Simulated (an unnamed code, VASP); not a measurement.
## Cd: VASP beside the unnamed code

```
CELL_PARAMETERS angstrom
4.91547 0.00000 0.00000
-2.45774 4.25693 0.00000
0.00000 0.00000 11.45061
ATOMIC_POSITIONS crystal
Cd 0.00000 0.00000 0.13002
Cd 0.00000 0.00000 0.63002
Cd 0.00000 0.00000 0.36998
Cd 0.00000 0.00000 0.86998
Cd 0.33333 0.66667 0.00506
Cd 0.66667 0.33333 0.50506
Cd 0.33333 0.66667 0.49494
Cd 0.66667 0.33333 0.99494
```

Alike in both runs: functional PBE; k mesh 6 × 6 × 2; occupations gaussian, width 0.1 eV; no spin polarisation.

The unnamed code relaxed the structure, and its values are those at the end. VASP's run is a single point on that final structure, the one shown.

|  | VASP | unnamed code |
| --- | --- | --- |
| version | VASP 6.6.1 | unnamed code |
| potentials or method | VASP PAW PBE potentials, release 64 (Cd) | scalar-relativistic, plane waves, PAW |
| plane-wave cutoff (eV) | 520 | 420 |
| valence electrons in the cell | 96 | 160 |

|  | VASP | unnamed code | unnamed code less VASP |
| --- | --- | --- | --- |
| gap on the k mesh at the Fermi level (eV) | none | none | - |
| pressure (GPa) | 0.2 | 0.0 | -0.22 |
| rms of the force components (eV/Å) | 0.008 | 0.007 | -0.0007 |

A gap of «none» marks a metal or a gap that the smearing closes. VASP's potentials hold 96 valence electrons a cell and the unnamed code's 160, so a difference there can come from the potentials and not from the codes.
